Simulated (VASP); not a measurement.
# Zn (P6_3/mmc) in VASP: further runs

Runs on Zn. Level: PBEsol. Tasks: single point.

Everything below comes from runs of VASP 6.6.1. Logs are shortened: lines on timing, memory, paths and dates and some standing lists are left out, and cuts for length are marked.

## Step 1: The cell of the first run

The structure is hexagonal, space group P6_3/mmc (No. 194). Conventional cell: a = 2.593 Å, b = 2.593 Å, c = 4.895 Å, α = 90.00°, β = 90.00°, γ = 120.00°. Zn (site symmetry -6m2) has 12 Zn at 2.59 to 2.87 Å within 3.4 Å.

## Step 2: Single point, PBEsol

Contents of INCAR:

```
ALGO = Fast
EDIFF = 1E-6
ENCUT = 520
GGA = PS
ISIF = 2
ISMEAR = 0
LASPH = True
LCHARG = False
LREAL = False
LWAVE = False
NBANDS = 19
NELM = 80
PREC = Accurate
SIGMA = 0.1
```

Contents of KPOINTS:

```
k-points
0
Gamma
  18 18 8
```

Contents of POSCAR:

```
Zn
1.0
    2.5926807881      0.0000000000      0.0000000000
   -1.2963403940      2.2453274264      0.0000000000
    0.0000000000      0.0000000000      4.8950671796
Zn
2
Direct
    0.3333333333      0.6666666667      0.2500000000
    0.6666666667      0.3333333333      0.7500000000
```

Potentials or basis: VASP PAW PBE potentials, release 64 (Zn).

Started as:

```
$ cat potpaw_PBE.64/Zn/POTCAR > POTCAR
$ mpirun -np 1 vasp_std > vasp.out
```

OUTCAR:

```text
EDIFF = 1E-6
   ENCUT = 520
   GGA = PS
   ISIF = 2
   ISMEAR = 0
   LASPH = True
   LREAL = False
   NELM = 80
   PREC = Accurate

 ion  position               nearest neighbor table
   1  0.333  0.667  0.250-   2 2.87   2 2.87   2 2.87   2 2.87   2 2.87   2 2.87
   2  0.667  0.333  0.750-   1 2.87   1 2.87   1 2.87   1 2.87   1 2.87   1 2.87

  LATTYP: Found a hexagonal cell.
 ALAT       =     2.5926807881
 C/A-ratio  =     1.8880331131

  Lattice vectors:

 A1 = (   2.5926807881,   0.0000000000,   0.0000000000)
 A2 = (  -1.2963403940,   2.2453274264,   0.0000000000)
 A3 = (   0.0000000000,   0.0000000000,   4.8950671796)

Analysis of symmetry for initial positions (statically):
=====================================================================
 Subroutine PRICEL returns:
 Original cell was already a primitive cell.

 Routine SETGRP: Setting up the symmetry group for a
 hexagonal supercell.

 Subroutine GETGRP returns: Found 24 space group operations
 (whereof 12 operations were pure point group operations)
 out of a pool of 24 trial point group operations.

The static configuration has the point symmetry D_3d.
 The point group associated with its full space group is D_6h.

Analysis of symmetry for dynamics (positions and initial velocities):
=====================================================================
 Subroutine PRICEL returns:
 Original cell was already a primitive cell.

 Routine SETGRP: Setting up the symmetry group for a
 hexagonal supercell.

 Subroutine GETGRP returns: Found 24 space group operations
 (whereof 12 operations were pure point group operations)
 out of a pool of 24 trial point group operations.

The dynamic configuration has the point symmetry D_3d.
 The point group associated with its full space group is D_6h.

 Subroutine INISYM returns: Found 24 space group operations
 (whereof 12 operations are pure point group operations),
 and found     1 'primitive' translations

----------------------------------------------------------------------------------------

                                     Primitive cell

  volume of cell :      28.4962

  direct lattice vectors                    reciprocal lattice vectors
     2.592680788  0.000000000  0.000000000     0.385701165  0.222684671  0.000000000
    -1.296340394  2.245327426  0.000000000     0.000000000  0.445369343  0.000000000
     0.000000000  0.000000000  4.895067180     0.000000000  0.000000000  0.204287288

  length of vectors
     2.592680788  2.592680788  4.895067180     0.445369343  0.445369343  0.204287288

[... 75 lines left out ...]
   LNONCOLLINEAR =      F non collinear calculations
   LSORBIT =      F    spin-orbit coupling
   LASPH  =      T    aspherical Exc in radial PAW
   ENCUT  =  520.0 eV  38.22 Ry    6.18 a.u.   4.82  4.82  9.10*2*pi/ulx,y,z
   NELM   =     80;   NELMIN=  2; NELMDL= -5     # of ELM steps
   EDIFF  = 0.1E-05   stopping-criterion for ELM
   LREAL  =      F    real-space projection
   EDIFFG = 0.1E-04   stopping-criterion for IOM
   NSW    =      0    number of steps for IOM
   IBRION =     -1    ionic relax: 0-MD 1-quasi-New 2-CG
   NFREE  =      0    steps in history (QN), initial steepest desc. (CG)
   ISIF   =      2    stress and relaxation
   ISYM   =      2    0-nonsym 1-usesym 2-fastsym
   POTIM  = 0.5000    time-step for ionic-motion
   TEBEG  =    0.0;   TEEND  =   0.0 temperature during run
   PSTRESS=    0.0 pullay stress
   NELECT =      24.0000    total number of electrons
   NUPDOWN=      -1.0000    fix difference up-down
   EMIN   =  10.00;   EMAX   =-10.00  energy-range for DOS
   EFERMI =   0.00;   METHOD = LEGACY
   ISMEAR =     0;   SIGMA  =   0.10  broadening in eV -4-tet -1-fermi 0-gaus
   EFERMI_NEDOS =   21; number of points for ismear=-14 and -15
   IALGO  =     68    algorithm
   IMIX   =      4    mixing-type and parameters
     AMIX     =   0.40;   BMIX     =  1.00
     AMIX_MAG =   1.60;   BMIX_MAG =  1.00
  volume/ion in A,a.u.               =      14.25        96.15
  Fermi-wavevector in a.u.,A,eV,Ry     =   1.546024  2.921561 32.520495  2.390189
  Thomas-Fermi vector in A             =   2.651319
   LORBIT       =      0    0 simple, 1 ext, 2 COOP (PROOUT), +10 PAW based schemes
   GGA     = PS    functional components
   LHFCALC =     F    Hartree Fock is set to
   AEXX    =    0.0000 exact exchange contribution
   IVDW    =     0    specifies the selected vdW correction
   LEPSILON=     F    determine dielectric tensor
   LRPA    =     F    only Hartree local field effects (RPA)
 non-spin polarized calculation
 RMM-DIIS sequential band-by-band and
 Gauss-broadening in eV      SIGMA  =   0.10
  energy-cutoff  :      520.00
  volume of cell :       28.50
 maximum number of plane-waves:       780
 NGX is ok and might be reduce to    20

 number of electron      24.0000007 magnetization

 Free energy of the ion-electron system (eV)
  ---------------------------------------------------
  ext. energy  EPLUGINS =         0.00000000
  ---------------------------------------------------
  free energy    TOTEN  =        -3.17205074 eV

  energy without entropy =       -3.16978165  energy(sigma->0) =       -3.17091619

 E-fermi :   3.5373     XC(G=0): -12.0442

 val. band max:        3.5146933136   @ k =   0.2222   0.0556   0.1250
 cond. band min:       3.5591871084   @ k =   0.3333   0.2222   0.2500
 fundamental gap:      0.0444937948
 Fermi energy:         3.5372856338

 k-point     1 :       0.0000    0.0000    0.0000
  band No.  band energies     occupation
      1      -7.5400      2.00000
      2      -5.5331      2.00000
      3      -4.7098      2.00000
      4      -4.4288      2.00000
      5      -4.4288      2.00000
      6      -4.3759      2.00000
[... 505 lines left out ...]
      6      -4.2660      2.00000
[... 11 lines left out ...]
     18      17.0919      0.00000
     19      18.3261      0.00000

 [... further k-points ...]
[... 5 lines left out ...]
  --------------------------------------------------------------------------------------
  -------------------------------------------------------------------------------------
  Total        0.1827161      0.1827161      0.1341047      0.0000000     -0.0000000      0.0000000
  in kB       10.2730667     10.2730667      7.5399263      0.0000000     -0.0000000      0.0000000
  external PRESSURE =       9.3620199 kB  Pullay stress =       0.0000000 kB

 VOLUME and BASIS-vectors are now :
 -----------------------------------------------------------------------------
  energy-cutoff  :      520.00
  volume of cell :       28.50
      direct lattice vectors                 reciprocal lattice vectors
     2.592680788  0.000000000  0.000000000     0.385701165  0.222684671  0.000000000
    -1.296340394  2.245327426  0.000000000     0.000000000  0.445369343  0.000000000
     0.000000000  0.000000000  4.895067180     0.000000000  0.000000000  0.204287288

 POSITION                                       TOTAL-FORCE (eV/Angst)
 -----------------------------------------------------------------------------------
     -0.00000      1.49688      1.22377        -0.000000      0.000000      0.000000
      1.29634      0.74844      3.67130         0.000000     -0.000000      0.000000
 -----------------------------------------------------------------------------------
    total drift:                                0.000000     -0.000000      0.000000

  FREE ENERGIE OF THE ION-ELECTRON SYSTEM (eV)
  ---------------------------------------------------
  free  energy   TOTEN  =        -3.1720507357 eV

  energy  without entropy=       -3.1697816456  energy(sigma->0) =       -3.17091619
```

OSZICAR:

```text
N       E                     dE             d eps       ncg     rms          rms(c)
DAV:   1     0.111806716996E+03    0.11181E+03   -0.12390E+04  7326   0.203E+03
DAV:   2     0.158021436702E+01   -0.11023E+03   -0.10631E+03  7078   0.297E+02
DAV:   3    -0.347830054957E+01   -0.50585E+01   -0.50368E+01  7822   0.702E+01
DAV:   4    -0.350657722214E+01   -0.28277E-01   -0.28270E-01  7707   0.540E+00
DAV:   5    -0.350661080806E+01   -0.33586E-04   -0.33586E-04  7686   0.168E-01    0.480E+00
RMM:   6    -0.319538669284E+01    0.31122E+00   -0.11301E+00  8158   0.128E+01    0.346E+00
RMM:   7    -0.318080500057E+01    0.14582E-01   -0.36123E-02  8423   0.268E+00    0.174E+00
RMM:   8    -0.317219630522E+01    0.86087E-02   -0.64431E-03  8133   0.632E-01    0.144E-01
RMM:   9    -0.317207683791E+01    0.11947E-03   -0.18013E-03  8625   0.603E-01    0.906E-02
RMM:  10    -0.317204944344E+01    0.27394E-04   -0.13906E-04  8510   0.117E-01    0.581E-03
RMM:  11    -0.317205050836E+01   -0.10649E-05   -0.12632E-05  8215   0.345E-02    0.418E-03
RMM:  12    -0.317205073574E+01   -0.22738E-06   -0.33351E-06  6456   0.225E-02
   1 F= -.31720507E+01 E0= -.31709162E+01  d E =-.226909E-02
```

It took 30 s on 1 thread of Intel Xeon 6975P-C (Granite Rapids), shared host; peak memory 0.19 GiB.

What came out:

* Free energy: -3.1721 eV
* Pressure: 0.9 GPa
* Band gap on the k mesh: zero (bands 12 and 13 overlap by 4.91 eV)

Levels at points of the mesh, in eV from the Fermi level:
| k point | band 10 | band 11 | band 12 | band 13 | band 14 | band 15 |
| --- | --- | --- | --- | --- | --- | --- |
| (0.00, 0.00, 0.00) | -7.29 | -7.29 | -4.19 | -3.30 | 13.49 | 17.33 |
| (0.50, 0.00, 0.00) | -7.06 | -3.12 | -2.25 | 2.55 | 3.48 | 4.28 |
| (0.00, 0.00, 0.50) | -7.38 | -7.38 | -7.38 | 4.34 | 4.34 | 19.86 |
| (0.50, 0.00, 0.50) | -7.07 | -2.18 | -2.18 | 0.21 | 0.21 | 10.21 |

Caveat: the PAW data sets were made with another functional, which shifts forces and pressure a little.

## Step 3: Single point, PBEsol

This run uses another cell than the first one, of 14.21 Å³/atom.

Contents of INCAR:

```
SYSTEM = Zn
PREC = Accurate
ENCUT = 520
EDIFF = 1E-7
ISMEAR = -1
SIGMA = 0.15
LREAL = .False.
LASPH = .True.
NELM = 60
ALGO = Normal
ISIF = 2
LWAVE = .False.
LCHARG = .False.
GGA = PS
NBANDS = 19
```

Contents of KPOINTS:

```
Automatic mesh
0
Gamma
  18 18 8
  0 0 0
```

Contents of POSCAR:

```
Zn
1.0
    2.6029652207      0.0000000000      0.0000000000
   -1.3014826103      2.2542340063      0.0000000000
    0.0000000000      0.0000000000      4.8433558194
Zn
2
Direct
    0.3333333333      0.6666666667      0.2500000000
    0.6666666667      0.3333333333      0.7500000000
```

Potentials or basis: VASP PAW PBE potentials, release 64 (Zn).

Started as:

```
$ cat potpaw_PBE.64/Zn/POTCAR > POTCAR
$ mpirun -np 1 vasp_std > vasp.out
```

OUTCAR:

```text
SYSTEM = Zn
   PREC = Accurate
   ENCUT = 520
   EDIFF = 1E-7
   ISMEAR = -1
   LREAL = .False.
   LASPH = .True.
   NELM = 60
   ISIF = 2
   GGA = PS

 ion  position               nearest neighbor table
   1  0.333  0.667  0.250-   2 2.85   2 2.85   2 2.85   2 2.85   2 2.85   2 2.85
   2  0.667  0.333  0.750-   1 2.85   1 2.85   1 2.85   1 2.85   1 2.85   1 2.85

  LATTYP: Found a hexagonal cell.
 ALAT       =     2.6029652207
 C/A-ratio  =     1.8607070816

  Lattice vectors:

 A1 = (   2.6029652207,   0.0000000000,   0.0000000000)
 A2 = (  -1.3014826103,   2.2542340063,   0.0000000000)
 A3 = (   0.0000000000,   0.0000000000,   4.8433558194)

Analysis of symmetry for initial positions (statically):
=====================================================================
 Subroutine PRICEL returns:
 Original cell was already a primitive cell.

 Routine SETGRP: Setting up the symmetry group for a
 hexagonal supercell.

 Subroutine GETGRP returns: Found 24 space group operations
[... 155 lines left out ...]
   NGX =  9   NGY =  9   NGZ = 19

 number of electron      24.0000029 magnetization

 Free energy of the ion-electron system (eV)
  ---------------------------------------------------
  ext. energy  EPLUGINS =         0.00000000
  ---------------------------------------------------
  free energy    TOTEN  =        -3.18621823 eV

  energy without entropy =       -3.15644718  energy(sigma->0) =       -3.17133270

 E-fermi :   3.5040     XC(G=0): -12.0619

 val. band max:        3.4854981398   @ k =   0.1667   0.1111   0.1250
 cond. band min:       3.5122151453   @ k =   0.3333   0.3333   0.0000
 fundamental gap:      0.0267170055
 Fermi energy:         3.5040349397

 k-point     1 :       0.0000    0.0000    0.0000
  band No.  band energies     occupation
      1      -7.5366      2.00000
      2      -5.4852      2.00000
      3      -4.6658      2.00000
      4      -4.4020      2.00000
      5      -4.4020      2.00000
      6      -4.3449      2.00000
[... 505 lines left out ...]
      6      -4.2469      2.00000
[... 11 lines left out ...]
     18      17.1257      0.00000
     19      18.2880      0.00000

 [... further k-points ...]
[... 5 lines left out ...]
  --------------------------------------------------------------------------------------
  -------------------------------------------------------------------------------------
  Total        0.0992924      0.0992924      0.0529249      0.0000000     -0.0000000      0.0000000
  in kB        5.5977401      5.5977401      2.9837112      0.0000000     -0.0000000      0.0000000
  external PRESSURE =       4.7263971 kB  Pullay stress =       0.0000000 kB

 VOLUME and BASIS-vectors are now :
 -----------------------------------------------------------------------------
  energy-cutoff  :      520.00
  volume of cell :       28.42
      direct lattice vectors                 reciprocal lattice vectors
     2.602965221  0.000000000  0.000000000     0.384177242  0.221804834  0.000000000
    -1.301482610  2.254234006  0.000000000     0.000000000  0.443609668  0.000000000
     0.000000000  0.000000000  4.843355819     0.000000000  0.000000000  0.206468415

 POSITION                                       TOTAL-FORCE (eV/Angst)
 -----------------------------------------------------------------------------------
     -0.00000      1.50282      1.21084        -0.000000      0.000000      0.000000
      1.30148      0.75141      3.63252         0.000000     -0.000000      0.000000
 -----------------------------------------------------------------------------------
    total drift:                                0.000000     -0.000000      0.000000

  FREE ENERGIE OF THE ION-ELECTRON SYSTEM (eV)
  ---------------------------------------------------
  free  energy   TOTEN  =        -3.1862182296 eV

  energy  without entropy=       -3.1564471784  energy(sigma->0) =       -3.17133270
```

stdout:

```text
POSCAR found type information on POSCAR Zn
 POSCAR found :  1 types and       2 ions
 scaLAPACK will be used
 -----------------------------------------------------------------------------
|                                                                             |
|                                                                             |
|     You enforced a specific xc type in the INCAR file but a different       |
|     I HOPE YOU KNOW WHAT YOU ARE DOING!                                     |
|                                                                             |
 -----------------------------------------------------------------------------

 LDA part: xc-table for (Slater+PW92), standard interpolation
 POSCAR, INCAR and KPOINTS ok, starting setup
 FFT: planning ... GRIDC
 FFT: planning ... GRID_SOFT
 FFT: planning ... GRID
 WAVECAR not read
 entering main loop
```

Wall time 32 s (1 thread of Intel Xeon 6975P-C (Granite Rapids), shared host); peak memory 0.19 GiB.

What came out:

```
Free energy            : -3.1862 eV
Pressure               : 0.5 GPa
Band gap on the k mesh : zero (bands 12 and 13 overlap by 4.68 eV)
```

Caveat: the PAW data sets were made with another functional, which shifts forces and pressure a little.

The gap in the log of VASP goes by the Fermi energy; the results here count the filled bands.